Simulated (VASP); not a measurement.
# NaF (P6_3/mmc) in VASP: settings compared

Aim: see how the results for NaF move with the level of theory and the settings. Levels: r2SCAN, PBE, PBEsol, LDA. Tasks: single point, relaxation of cell and atoms.

Program: VASP 6.6.1. These are calculated values, not measurements. Logs are shortened: lines on timing, memory, paths and dates and some standing lists are left out, and cuts for length are marked.

### Step 1. The cell of the first run

The structure is hexagonal, space group P6_3/mmc (No. 194). Conventional cell: a = 3.868 Å, b = 3.868 Å, c = 4.551 Å, α = 90.00°, β = 90.00°, γ = 120.00°. Within 3.0 Å of Na (site symmetry -6m2) lie 5 F at 2.23 to 2.28 Å. F (site symmetry -6m2) has 5 Na at 2.23 to 2.28 Å within 3.0 Å.

### Step 2. Single point, r2SCAN

POSCAR reads:

```
NaF
1.0
    3.8680668438      0.0000000000      0.0000000000
   -1.9340334219      3.3498441503      0.0000000000
    0.0000000000      0.0000000000      4.5514116899
Na F
2 2
Direct
    0.3333333333      0.6666666667      0.2500000000
    0.6666666667      0.3333333333      0.7500000000
    0.6666666667      0.3333333333      0.2500000000
    0.3333333333      0.6666666667      0.7500000000
```

INCAR.step1 reads:

```
SYSTEM = NaF
ALGO     = Normal         ! electronic algorithm
EDIFF    = 1E-4           ! SCF threshold, eV
ENCUT    = 520            ! plane-wave cutoff, eV
GGA      = PE             ! functional
ISMEAR   = -1             ! smearing method
LASPH    = .True.         ! aspherical terms in the spheres
LCHARG   = .False.        ! write CHGCAR
LREAL    = .False.        ! projectors in reciprocal space
LWAVE    = .True.         ! write WAVECAR
NBANDS   = 22             ! bands
NELM     = 80             ! most SCF steps
PREC     = Accurate       ! precision mode
SIGMA    = 0.02           ! smearing width, eV
```

INCAR.step2 reads:

```
SYSTEM = NaF
ALGO     = Normal         ! electronic algorithm
EDIFF    = 1E-6           ! SCF threshold, eV
ENCUT    = 520            ! plane-wave cutoff, eV
ISIF     = 2              ! what is computed and relaxed
ISMEAR   = -1             ! smearing method
ISTART   = 1            
LASPH    = .True.         ! aspherical terms in the spheres
LCHARG   = .False.        ! write CHGCAR
LMIXTAU  = .True.       
LREAL    = .False.        ! projectors in reciprocal space
LWAVE    = .False.        ! write WAVECAR
METAGGA  = R2SCAN         ! meta-GGA
NBANDS   = 22             ! bands
NELM     = 80             ! most SCF steps
PREC     = Accurate       ! precision mode
SIGMA    = 0.02           ! smearing width, eV
```

KPOINTS reads:

```
k-points
0
Gamma
  6 6 6
  0 0 0
```

Potentials or basis: VASP PAW PBE potentials, release 64 (Na_pv, F).

Run with:

```sh
cat potpaw_PBE.64/Na_pv/POTCAR potpaw_PBE.64/F/POTCAR > POTCAR
cp INCAR.step1 INCAR
mpirun -np 1 vasp_std > vasp.out
cp INCAR.step2 INCAR
mpirun -np 1 vasp_std > vasp.out
```

OUTCAR:

```text
SYSTEM = NaF
   EDIFF = 1E-6
   ENCUT = 520
   ISIF = 2
   ISMEAR = -1
   ISTART = 1
   LASPH = .True.
   LREAL = .False.
   METAGGA = R2SCAN
   NELM = 80
   PREC = Accurate

 ion  position               nearest neighbor table
   1  0.333  0.667  0.250-   3 2.23   3 2.23   3 2.23   4 2.28   4 2.28
   2  0.667  0.333  0.750-   4 2.23   4 2.23   4 2.23   3 2.28   3 2.28
   3  0.667  0.333  0.250-   1 2.23   1 2.23   1 2.23   2 2.28   2 2.28
   4  0.333  0.667  0.750-   2 2.23   2 2.23   2 2.23   1 2.28   1 2.28

  LATTYP: Found a hexagonal cell.
 ALAT       =     3.8680668438
 C/A-ratio  =     1.1766631430

  Lattice vectors:

 A1 = (   3.8680668438,   0.0000000000,   0.0000000000)
 A2 = (  -1.9340334219,   3.3498441503,   0.0000000000)
 A3 = (   0.0000000000,   0.0000000000,   4.5514116899)

Analysis of symmetry for initial positions (statically):
=====================================================================
 Subroutine PRICEL returns:
 Original cell was already a primitive cell.

 Routine SETGRP: Setting up the symmetry group for a
 hexagonal supercell.

 Subroutine GETGRP returns: Found 24 space group operations
 (whereof 12 operations were pure point group operations)
 out of a pool of 24 trial point group operations.

The static configuration has the point symmetry D_3d.
 The point group associated with its full space group is D_6h.

Analysis of symmetry for dynamics (positions and initial velocities):
=====================================================================
 Subroutine PRICEL returns:
 Original cell was already a primitive cell.

 Routine SETGRP: Setting up the symmetry group for a
 hexagonal supercell.

 Subroutine GETGRP returns: Found 24 space group operations
 (whereof 12 operations were pure point group operations)
 out of a pool of 24 trial point group operations.

The dynamic configuration has the point symmetry D_3d.
 The point group associated with its full space group is D_6h.

 Subroutine INISYM returns: Found 24 space group operations
 (whereof 12 operations are pure point group operations),
 and found     1 'primitive' translations

----------------------------------------------------------------------------------------

                                     Primitive cell

  volume of cell :      58.9746

  direct lattice vectors                    reciprocal lattice vectors
     3.868066844  0.000000000  0.000000000     0.258527073  0.149260675  0.000000000
    -1.934033422  3.349844150  0.000000000     0.000000000  0.298521351  0.000000000
     0.000000000  0.000000000  4.551411690     0.000000000  0.000000000  0.219712052

  length of vectors
     3.868066844  3.868066844  4.551411690     0.298521351  0.298521351  0.219712052

  position of ions in fractional coordinates (direct lattice)
     0.333333333  0.666666667  0.250000000
     0.666666667  0.333333333  0.750000000
     0.666666667  0.333333333  0.250000000
     0.333333333  0.666666667  0.750000000

  ion indices of the primitive-cell ions
   primitive index   ion index
                 1           1
                 2           2
                 3           3
                 4           4

----------------------------------------------------------------------------------------

 KPOINTS: k-points

Automatic generation of k-mesh.
 Grid dimensions read from file:
 generate k-points for:    6    6    6

 Generating k-lattice:

  Cartesian coordinates                     Fractional coordinates (reciprocal lattice)
     0.043087846  0.024876779  0.000000000     0.166666667  0.000000000  0.000000000
     0.000000000  0.049753558  0.000000000     0.000000000  0.166666667  0.000000000
     0.000000000  0.000000000  0.036618675     0.000000000  0.000000000  0.166666667

  Length of vectors
     0.049753558  0.049753558  0.036618675

  Shift w.r.t. Gamma in fractional coordinates (k-lattice)
     0.000000000  0.000000000  0.000000000

 Subroutine IBZKPT returns following result:
 ===========================================

 Found     28 irreducible k-points:

 Following reciprocal coordinates:
            Coordinates               Weight
  0.000000  0.000000  0.000000      1.000000
  0.166667  0.000000  0.000000      6.000000
  0.333333 -0.000000  0.000000      6.000000
  0.500000  0.000000  0.000000      3.000000
  0.166667  0.166667  0.000000      6.000000
  0.333333  0.166667  0.000000     12.000000
[... 16 lines left out ...]
  0.166667  0.000000  0.500000      6.000000
  0.333333 -0.000000  0.500000      6.000000
 [... further k-points ...]
   k-points           NKPTS =     28   k-points in BZ     NKDIM =     28   number of bands    NBANDS=     22
   number of dos      NEDOS =    301   number of ions     NIONS =      4
   total plane-waves  NPLWV =  32400
   dimension x,y,z NGX =    30 NGY =   30 NGZ =   36
   dimension x,y,z NGXF=    60 NGYF=   60 NGZF=   72
   ions per type =               2   2
   NGX,Y,Z   is equivalent  to a cutoff of  12.89, 12.89, 13.15 a.u.
   NGXF,Y,Z  is equivalent  to a cutoff of  25.79, 25.79, 26.30 a.u.
 SYSTEM =  NaF
   PREC   = accura    normal or accurate (medium, high low for compatibility)
   ISTART =      1    job   : 0-new  1-cont  2-samecut
   ICHARG =      0    charge: 1-file 2-atom 10-const
   ISPIN  =      1    spin polarized calculation?
   LNONCOLLINEAR =      F non collinear calculations
   LSORBIT =      F    spin-orbit coupling
   LASPH  =      T    aspherical Exc in radial PAW
   ENCUT  =  520.0 eV  38.22 Ry    6.18 a.u.   7.19  7.19  8.46*2*pi/ulx,y,z
   NELM   =     80;   NELMIN=  2; NELMDL=  0     # of ELM steps
   EDIFF  = 0.1E-05   stopping-criterion for ELM
   LREAL  =      F    real-space projection
   EDIFFG = 0.1E-04   stopping-criterion for IOM
   NSW    =      0    number of steps for IOM
   IBRION =     -1    ionic relax: 0-MD 1-quasi-New 2-CG
   NFREE  =      0    steps in history (QN), initial steepest desc. (CG)
   ISIF   =      2    stress and relaxation
   ISYM   =      2    0-nonsym 1-usesym 2-fastsym
   POTIM  = 0.5000    time-step for ionic-motion
   TEBEG  =    0.0;   TEEND  =   0.0 temperature during run
   PSTRESS=    0.0 pullay stress
   NELECT =      28.0000    total number of electrons
   NUPDOWN=      -1.0000    fix difference up-down
   EMIN   =  10.00;   EMAX   =-10.00  energy-range for DOS
   EFERMI =   0.00;   METHOD = LEGACY
   ISMEAR =    -1;   SIGMA  =   0.02  broadening in eV -4-tet -1-fermi 0-gaus
   EFERMI_NEDOS =   21; number of points for ismear=-14 and -15
   IALGO  =     38    algorithm
   IMIX   =      4    mixing-type and parameters
     AMIX     =   0.40;   BMIX     =  1.00
     AMIX_MAG =   1.60;   BMIX_MAG =  1.00
  volume/ion in A,a.u.               =      14.74        99.49
  Fermi-wavevector in a.u.,A,eV,Ry     =   1.277142  2.413449 22.192359  1.631092
  Thomas-Fermi vector in A             =   2.409759
   LORBIT       =      0    0 simple, 1 ext, 2 COOP (PROOUT), +10 PAW based schemes
   METAGGA = R2SCAN    functional components
   LHFCALC =     F    Hartree Fock is set to
   AEXX    =    0.0000 exact exchange contribution
   IVDW    =     0    specifies the selected vdW correction
   LEPSILON=     F    determine dielectric tensor
   LRPA    =     F    only Hartree local field effects (RPA)
 non-spin polarized calculation
  energy-cutoff  :      520.00
  volume of cell :       58.97
 maximum number of plane-waves:      1608
 NGX is ok and might be reduce to    30

 number of electron      27.9999991 magnetization

 Free energy of the ion-electron system (eV)
  ---------------------------------------------------
  ext. energy  EPLUGINS =         0.00000000
  ---------------------------------------------------
  free energy    TOTEN  =       -24.94200236 eV

  energy without entropy =      -24.94200236  energy(sigma->0) =      -24.94200236

 E-fermi :  -2.9870     XC(G=0):  -8.7005

 val. band max:       -3.4033627300   @ k =   0.0000   0.0000   0.0000
 cond. band min:       2.9471658326   @ k =   0.0000   0.0000   0.0000
 fundamental gap:      6.3505285626
 Fermi energy:        -2.9869886502

 k-point     1 :       0.0000    0.0000    0.0000
  band No.  band energies     occupation
      1     -23.6542      2.00000
      2     -23.4338      2.00000
      3     -23.0552      2.00000
      4     -23.0121      2.00000
      5     -23.0119      2.00000
      6     -22.9644      2.00000
[... 14 lines left out ...]
     21      16.1069      0.00000
     22      16.1076      0.00000

 k-point     2 :       0.1667    0.0000    0.0000
  band No.  band energies     occupation
      1     -23.7462      2.00000
      2     -23.5908      2.00000
      3     -23.0467      2.00000
      4     -23.0169      2.00000
      5     -22.9638      2.00000
      6     -22.9313      2.00000
[... 14 lines left out ...]
     21      15.0550      0.00000
     22      15.1040      0.00000

 k-point     3 :       0.3333   -0.0000    0.0000
  band No.  band energies     occupation
      1     -23.8747      2.00000
      2     -23.7926      2.00000
      3     -23.0260      2.00000
      4     -23.0251      2.00000
      5     -22.9634      2.00000
      6     -22.9498      2.00000
[... 14 lines left out ...]
     21      13.7353      0.00000
     22      14.0867      0.00000

 k-point     4 :       0.5000    0.0000    0.0000
  band No.  band energies     occupation
      1     -23.9166      2.00000
      2     -23.8801      2.00000
      3     -23.0302      2.00000
      4     -23.0083      2.00000
      5     -22.9650      2.00000
      6     -22.9634      2.00000
[... 14 lines left out ...]
     21      13.3589      0.00000
     22      13.7324      0.00000

 k-point     5 :       0.1667    0.1667    0.0000
  band No.  band energies     occupation
      1     -23.8476      2.00000
      2     -23.7468      2.00000
      3     -23.0314      2.00000
      4     -23.0264      2.00000
      5     -22.9649      2.00000
      6     -22.9443      2.00000
[... 417 lines left out ...]
 k-point    22 :       0.0000    0.0000    0.5000
  band No.  band energies     occupation
      1     -23.8473      2.00000
      2     -23.8473      2.00000
      3     -22.9879      2.00000
      4     -22.9879      2.00000
      5     -22.9876      2.00000
      6     -22.9876      2.00000
[... 14 lines left out ...]
     21      16.4329      0.00000
     22      16.4329      0.00000

 k-point    23 :       0.1667    0.0000    0.5000
  band No.  band energies     occupation
      1     -23.9153      2.00000
      2     -23.9153      2.00000
      3     -22.9900      2.00000
      4     -22.9900      2.00000
      5     -22.9680      2.00000
      6     -22.9680      2.00000
[... 14 lines left out ...]
     21      15.9622      0.00000
     22      15.9622      0.00000

 k-point    24 :       0.3333   -0.0000    0.5000
  band No.  band energies     occupation
      1     -24.0295      2.00000
      2     -24.0295      2.00000
      3     -22.9943      2.00000
      4     -22.9943      2.00000
      5     -22.9462      2.00000
      6     -22.9462      2.00000
[... 14 lines left out ...]
     21      15.2920      0.00000
     22      15.2920      0.00000

 [... further k-points ...]
[... 5 lines left out ...]
  --------------------------------------------------------------------------------------
  -------------------------------------------------------------------------------------
  Total       -0.1967094     -0.1967094     -0.1699035     -0.0000000      0.0000000      0.0000000
  in kB       -5.3440572     -5.3440572     -4.6158132     -0.0000000      0.0000000      0.0000000
  external PRESSURE =      -5.1013092 kB  Pullay stress =       0.0000000 kB

 VOLUME and BASIS-vectors are now :
 -----------------------------------------------------------------------------
  energy-cutoff  :      520.00
  volume of cell :       58.97
      direct lattice vectors                 reciprocal lattice vectors
     3.868066844  0.000000000  0.000000000     0.258527073  0.149260675  0.000000000
    -1.934033422  3.349844150  0.000000000     0.000000000  0.298521351  0.000000000
     0.000000000  0.000000000  4.551411690     0.000000000  0.000000000  0.219712052

 POSITION                                       TOTAL-FORCE (eV/Angst)
 -----------------------------------------------------------------------------------
     -0.00000      2.23323      1.13785        -0.000000      0.000000     -0.000000
      1.93403      1.11661      3.41356         0.000000     -0.000000     -0.000000
      1.93403      1.11661      1.13785        -0.000000      0.000000      0.000000
     -0.00000      2.23323      3.41356        -0.000000     -0.000000     -0.000000
 -----------------------------------------------------------------------------------
    total drift:                                0.000000      0.000000     -0.000000

  FREE ENERGIE OF THE ION-ELECTRON SYSTEM (eV)
  ---------------------------------------------------
  free  energy   TOTEN  =       -24.9420023640 eV

  energy  without entropy=      -24.9420023640  energy(sigma->0) =      -24.94200236
```

It took 1.7 min on 1 thread of Intel Xeon Platinum 8488C (Sapphire Rapids), shared host; peak memory 0.18 GiB.

What came out:

| Item | Value |
| --- | --- |
| Free energy | -24.9420 eV |
| Pressure | -0.5 GPa |
| Band gap on the k mesh | 6.35 eV |

Caveat: the PAW data sets were made with another functional, which shifts forces and pressure a little. A k mesh can miss the band edges.

### Step 3. Single point, PBE

This run uses another cell than the first one, of 15.65 Å³/atom.

INCAR reads:

```
SYSTEM = NaF
  ALGO = Normal
  EDIFF = 1E-6
  ENCUT = 520
  GGA = PE
  ISIF = 2
  ISMEAR = -1
  LASPH = .TRUE.
  LCHARG = .FALSE.
  LREAL = .FALSE.
  LWAVE = .FALSE.
  NBANDS = 22
  NELM = 100
  PREC = Accurate
  SIGMA = 0.02
```

KPOINTS reads:

```
k-points
0
G
  12 12 6
  0 0 0
```

POSCAR reads:

```
NaF
1.0
    3.9405010189      0.0000000000      0.0000000000
   -1.9702505094      3.4125739860      0.0000000000
    0.0000000000      0.0000000000      4.6563376348
Na F
2 2
Direct
    0.3333333333      0.6666666667      0.2500000000
    0.6666666667      0.3333333333      0.7500000000
    0.6666666667      0.3333333333      0.2500000000
    0.3333333333      0.6666666667      0.7500000000
```

Potentials or basis: VASP PAW PBE potentials, release 64 (Na_pv, F).

Run with:

```sh
cat potpaw_PBE.64/Na_pv/POTCAR potpaw_PBE.64/F/POTCAR > POTCAR
mpirun -np 1 vasp_std > vasp.out
```

Wall time 62 s (1 thread of Intel Xeon Platinum 8488C (Sapphire Rapids), shared host); peak memory 0.22 GiB.

Results (log left out):

* Free energy: -16.9959 eV
* Pressure: 0.0 GPa
* Band gap on the k mesh: 5.49 eV

Levels at points of the mesh, in eV from the valence-band top:
```csv
k point,band 12,band 13,band 14,band 15,band 16,band 17
"(0.00, 0.00, 0.00)",-0.26,-0.26,0.00,5.49,12.39,12.53
"(0.50, 0.00, 0.00)",-0.57,-0.33,-0.16,8.63,9.95,12.63
"(0.00, 0.00, 0.50)",-0.41,-0.41,-0.41,7.70,7.70,16.01
"(0.50, 0.00, 0.50)",-0.44,-0.23,-0.23,9.66,9.66,11.93
```

(Part 1 of 3 ends here.)
